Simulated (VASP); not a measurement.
# MoS2 in VASP: a series of runs

Runs on MoS2. Level: PBE+D3(BJ). Tasks: single point.

Everything below comes from runs of VASP 6.6.1. Logs are shortened: lines on timing, memory, paths and dates and some standing lists are left out, and cuts for length are marked.

## 1. The cell of the first run

The cell holds a slab with vacuum, 3 atoms: a = 3.153 Å, b = 3.153 Å, c = 32.254 Å, α = 90.00°, β = 90.00°, γ = 120.00°.

## 2. Single point, PBE+D3(BJ) (a layer taken out of the bulk)

Input file INCAR:

```
SYSTEM = MoS2
PREC = Accurate
ENCUT = 400
EDIFF = 1E-6
ISMEAR = 0
SIGMA = 0.1
LREAL = .FALSE.
LASPH = .TRUE.
NELM = 120
ALGO = Normal
ISIF = 2
LWAVE = .FALSE.
LCHARG = .FALSE.
LDIPOL = .TRUE.
IDIPOL = 3
DIPOL = 0.5 0.5 0.500
GGA = PE
IVDW = 12
NBANDS = 20
GGA_COMPAT = .FALSE.
NELMDL = -8
```

Input file KPOINTS:

```
Automatic mesh
0
G
  6 6 1
  0 0 0
```

Input file POSCAR:

```
MoS2
1.0
    3.1529487590      0.0000000000      0.0000000000
   -1.5764743795      2.7305337221      0.0000000000
    0.0000000000      0.0000000000     32.2544647889
S Mo
2 1
Direct
    0.3333333333      0.6666666667      0.4515224882
    0.3333333333      0.6666666667      0.5484775118
    0.6666666667      0.3333333333      0.5000237452
```

Potentials or basis: VASP PAW PBE potentials, release 64 (S, Mo_sv).

On the command line:

```bash
cat potpaw_PBE.64/S/POTCAR potpaw_PBE.64/Mo_sv/POTCAR > POTCAR
mpirun -np 1 vasp_std > vasp.out
```

OUTCAR:

```text
SYSTEM = MoS2
   PREC = Accurate
   ENCUT = 400
   EDIFF = 1E-6
   ISMEAR = 0
   LREAL = .FALSE.
   LASPH = .TRUE.
   NELM = 120
   ISIF = 2
   GGA = PE
   IVDW = 12
   NELMDL = -8
 IVDW          = 12

 ion  position               nearest neighbor table
   1  0.333  0.667  0.452-   3 2.40   3 2.40   3 2.40
   2  0.333  0.667  0.548-   3 2.40   3 2.40   3 2.40
   3  0.667  0.333  0.500-   2 2.40   2 2.40   2 2.40   1 2.40   1 2.40   1 2.40

  LATTYP: Found a hexagonal cell.
 ALAT       =     3.1529487590
 C/A-ratio  =    10.2299362452

  Lattice vectors:

 A1 = (   3.1529487590,   0.0000000000,   0.0000000000)
 A2 = (  -1.5764743795,   2.7305337221,   0.0000000000)
 A3 = (   0.0000000000,   0.0000000000,  32.2544647889)

Analysis of symmetry for initial positions (statically):
=====================================================================
 Subroutine PRICEL returns:
 Original cell was already a primitive cell.

 Routine SETGRP: Setting up the symmetry group for a
 hexagonal supercell.

 Subroutine GETGRP returns: Found  6 space group operations
 (whereof  6 operations were pure point group operations)
 out of a pool of 24 trial point group operations.

The static configuration has the point symmetry C_3v.

Analysis of symmetry for dynamics (positions and initial velocities):
=====================================================================
 Subroutine PRICEL returns:
 Original cell was already a primitive cell.

 Routine SETGRP: Setting up the symmetry group for a
 hexagonal supercell.

 Subroutine GETGRP returns: Found  6 space group operations
 (whereof  6 operations were pure point group operations)
 out of a pool of 24 trial point group operations.

The dynamic configuration has the point symmetry C_3v.

 Subroutine INISYM returns: Found  6 space group operations
 (whereof  6 operations are pure point group operations),
 and found     1 'primitive' translations

----------------------------------------------------------------------------------------

                                     Primitive cell

  volume of cell :     277.6862

  direct lattice vectors                    reciprocal lattice vectors
     3.152948759  0.000000000  0.000000000     0.317163416  0.183114384  0.000000000
    -1.576474380  2.730533722  0.000000000     0.000000000  0.366228768  0.000000000
     0.000000000  0.000000000 32.254464789     0.000000000  0.000000000  0.031003460

[... 71 lines left out ...]
   IBRION =     -1    ionic relax: 0-MD 1-quasi-New 2-CG
   NFREE  =      0    steps in history (QN), initial steepest desc. (CG)
   ISIF   =      2    stress and relaxation
   ISYM   =      2    0-nonsym 1-usesym 2-fastsym
   POTIM  = 0.5000    time-step for ionic-motion
   TEBEG  =    0.0;   TEEND  =   0.0 temperature during run
   PSTRESS=    0.0 pullay stress
   NELECT =      26.0000    total number of electrons
   NUPDOWN=      -1.0000    fix difference up-down
   EMIN   =  10.00;   EMAX   =-10.00  energy-range for DOS
   EFERMI =   0.00;   METHOD = LEGACY
   ISMEAR =     0;   SIGMA  =   0.10  broadening in eV -4-tet -1-fermi 0-gaus
   EFERMI_NEDOS =   21; number of points for ismear=-14 and -15
   IALGO  =     38    algorithm
   IMIX   =      4    mixing-type and parameters
     AMIX     =   0.40;   BMIX     =  1.00
     AMIX_MAG =   1.60;   BMIX_MAG =  1.00
  volume/ion in A,a.u.               =      92.56       624.64
  Fermi-wavevector in a.u.,A,eV,Ry     =   0.743386  1.404796  7.518894  0.552623
  Thomas-Fermi vector in A             =   1.838489
   LORBIT       =      0    0 simple, 1 ext, 2 COOP (PROOUT), +10 PAW based schemes
   GGA     = PE    functional components
   LHFCALC =     F    Hartree Fock is set to
   AEXX    =    0.0000 exact exchange contribution
   IVDW    =    12    specifies the selected vdW correction
   LEPSILON=     F    determine dielectric tensor
   LRPA    =     F    only Hartree local field effects (RPA)
 non-spin polarized calculation
 Gauss-broadening in eV      SIGMA  =   0.10
  energy-cutoff  :      400.00
  volume of cell :      277.69
 maximum number of plane-waves:      5062
 NGX is ok and might be reduce to    24

 dipolmoment           0.000000      0.000000     -0.000016 electrons x Angstroem

 number of electron      26.0000000 magnetization

 dipolmoment           0.000000      0.000000      0.000052 electrons x Angstroem

 Free energy of the ion-electron system (eV)
  ---------------------------------------------------
  ext. energy  EPLUGINS =         0.00000000
  ---------------------------------------------------
  free energy    TOTEN  =       -21.83721109 eV

  energy without entropy =      -21.83721109  energy(sigma->0) =      -21.83721109

 E-fermi :  -2.8963     XC(G=0):  -2.4149

 val. band max:       -3.4427743120   @ k =   0.3333   0.3333   0.0000
 cond. band min:      -1.6661443117   @ k =   0.3333   0.3333   0.0000
 fundamental gap:      1.7766300003
 Fermi energy:        -2.8963422413

 k-point     1 :       0.0000    0.0000    0.0000
  band No.  band energies     occupation
      1     -64.2663      2.00000
      2     -38.4334      2.00000
      3     -38.1915      2.00000
      4     -38.1915      2.00000
      5     -17.6181      2.00000
      6     -16.3019      2.00000
[... 150 lines left out ...]
     19       4.1988      0.00000
     20       6.2098      0.00000

------------------------ aborting loop because EDIFF is reached ----------------------------------------

 vacuum level on the upper side and lower side of the slab       (xc-potential included)        -0.010        -0.011

 Edisp (eV)   -0.95886

 E8    (eV) :    -0.4151

  FORCE on cell =-STRESS in cart. coord.  units (eV):
  Direction    XX          YY          ZZ          XY          YZ          ZX
  --------------------------------------------------------------------------------------
  -------------------------------------------------------------------------------------
  Total      -0.01441    -0.01441     0.10454     0.00000     0.00000     0.00000
  in kB      -0.08313    -0.08313     0.60315     0.00000     0.00000     0.00000
  external pressure =        0.15 kB  Pullay stress =        0.00 kB

 VOLUME and BASIS-vectors are now :
 -----------------------------------------------------------------------------
  energy-cutoff  :      400.00
  volume of cell :      277.69
      direct lattice vectors                 reciprocal lattice vectors
     3.152948759  0.000000000  0.000000000     0.317163416  0.183114384  0.000000000
    -1.576474380  2.730533722  0.000000000     0.000000000  0.366228768  0.000000000
     0.000000000  0.000000000 32.254464789     0.000000000  0.000000000  0.031003460

 POSITION                                       TOTAL-FORCE (eV/Angst)
 -----------------------------------------------------------------------------------
     -0.00000      1.82036     14.56362        -0.000000     -0.000000     -0.062162
     -0.00000      1.82036     17.69085        -0.000000      0.000000      0.085848
      1.57647      0.91018     16.12800         0.000000      0.000000     -0.023686
 -----------------------------------------------------------------------------------
    total drift:                               -0.000000      0.000000     -0.000014

  FREE ENERGIE OF THE ION-ELECTRON SYSTEM (eV)
  ---------------------------------------------------
  free  energy   TOTEN  =       -22.7960720124 eV

  energy  without entropy=      -22.7960720124  energy(sigma->0) =      -22.79607201

 vacuum level on the upper side and lower side of the slab         2.444         2.443
```

stdout:

```text
POSCAR found type information on POSCAR S Mo
 POSCAR found :  2 types and       3 ions
 scaLAPACK will be used
 LDA part: xc-table for (Slater+PW92), standard interpolation
 POSCAR, INCAR and KPOINTS ok, starting setup
 FFT: planning ... GRIDC
 FFT: planning ... GRID_SOFT
 FFT: planning ... GRID
 WAVECAR not read
 entering main loop
```

Wall time 59 s (1 thread of Intel Xeon 8481C, shared host); peak memory 0.33 GiB.

Results:

```yaml
Free_energy: -22.7961 eV
Largest_force: 0.086 eV/Å
Band_gap_on_the_k_mesh: 1.78 eV
Dispersion_energy_per_atom: -0.320 eV
```

Forces in eV/Å, atoms in the order of the input:
```
S    0.000  0.000 -0.062
S    0.000  0.000  0.086
Mo   0.000  0.000 -0.024
```

Caveat: the cell differs from its parent crystal (a layer taken out of the bulk).

## 3. Single point, PBE+D3(BJ)

Input file INCAR:

```
SYSTEM = MoS2
PREC = Accurate ; ENCUT = 520
EDIFF = 1E-7 ; ISMEAR = 0
SIGMA = 0.05 ; LREAL = Auto
LASPH = .True. ; NELM = 100
ALGO = Normal ; ISIF = 2
LWAVE = .False. ; LCHARG = .True.
LDIPOL = .True. ; IDIPOL = 3
DIPOL = 0.5 0.5 0.397 ; GGA = PE
IVDW = 12 ; LELF = .True.
LVHAR = .True. ; LVACPOTAV = .True.
NBANDS = 136 ; NCORE = 4
```

Input file KPOINTS:

```
regular mesh
0
Gamma
  2 2 1
  0 0 0
```

Input file POSCAR:

```
MoS2
1.0
    9.4588462609      0.0000000000      0.0000000000
   -4.7294231304      8.1916011524      0.0000000000
    0.0000000000      0.0000000000     24.0877324131
S Mo
18 9
Direct
    0.4444444444      0.2222222222      0.3321192656
    0.4444444444      0.5555555556      0.3321192656
    0.4444444444      0.8888888889      0.3321192656
    0.7777777778      0.2222222222      0.3321192656
    0.7777777778      0.5555555556      0.3321192656
    0.7777777778      0.8888888889      0.3321192656
    0.1111111111      0.2222222222      0.3321192656
    0.1111111111      0.5555555556      0.3321192656
    0.1111111111      0.8888888889      0.3321192656
    0.4445229561      0.2222096286      0.4623075915
    0.4449958871      0.5560357059      0.4621873900
    0.4444550363      0.8887929855      0.4623800308
    0.7777657769      0.2221896266      0.4623663835
    0.7776560908      0.5554990489      0.4623830756
    0.7776608444      0.8888375203      0.4623545579
    0.1109475700      0.2217719095      0.4621198043
    0.1109090020      0.5558059479      0.4622021646
    0.1111423374      0.8889145924      0.4623264404
    0.2223746170      0.1110204842      0.3971400611
    0.2223569532      0.4446240817      0.3972547309
    0.2223018805      0.7778958288      0.3972014177
    0.5555425092      0.1110384795      0.3972326153
    0.5555387679      0.4444498813      0.3972476714
    0.5555528945      0.7778261148      0.3971634457
    0.8887143250      0.1110126755      0.3971954841
    0.8887470419      0.4443887154      0.3972001931
    0.8888264381      0.7777350987      0.3972503198
```

Potentials or basis: VASP PAW PBE potentials, release 64 (S, Mo_sv).

On the command line:

```bash
cat potpaw_PBE.64/S/POTCAR potpaw_PBE.64/Mo_sv/POTCAR > POTCAR
mpirun -np 4 vasp_std > vasp.out
```

It took 27 min on 4 MPI ranks of AMD EPYC 9755, shared host; peak memory 0.56 GiB.

It converged, with:

* Free energy: -205.2144 eV
* Largest force: 0.063 eV/Å
* Band gap on the k mesh: 1.78 eV
* Dispersion energy per atom: -0.319 eV
* Ionisation potential of the upper face: 5.89 eV

Forces in eV/Å, atoms in the order of the input:
```
S    0.018  0.006  0.005
S    0.000 -0.003  0.010
S   -0.003  0.006  0.004
S   -0.011 -0.002  0.008
S   -0.008 -0.002  0.017
S    0.008 -0.003  0.007
S   -0.001  0.005  0.017
S   -0.001  0.002  0.020
S   -0.007 -0.010  0.005
S   -0.007 -0.003 -0.009
S   -0.037 -0.037  0.036
S   -0.004  0.006 -0.038
S   -0.003  0.002 -0.029
S    0.009 -0.002 -0.029
S    0.004  0.006 -0.030
S    0.002  0.037  0.033
S    0.031 -0.020  0.020
S   -0.001  0.004 -0.022
Mo  -0.028  0.002  0.022
Mo  -0.010 -0.027 -0.028
Mo  -0.009 -0.007 -0.001
Mo   0.005  0.009  0.003
Mo   0.019  0.000 -0.033
Mo   0.010  0.017  0.010
Mo   0.012  0.003 -0.001
Mo   0.004  0.005  0.007
Mo   0.006  0.006 -0.006
```

Levels at points of the mesh, in eV from the valence-band top:
```
           k point  band 115  band 116  band 117  band 118  band 119  band 120
(0.00, 0.00, 0.00)     -0.10      0.00      0.00      1.78      1.78      2.28
(0.50, 0.00, 0.00)     -0.48     -0.35     -0.35      1.92      1.93      2.27
(0.00, 0.50, 0.00)     -0.48     -0.35     -0.35      1.92      1.93      2.27
(0.50, 0.50, 0.00)     -0.48     -0.35     -0.35      1.92      1.93      2.27
```
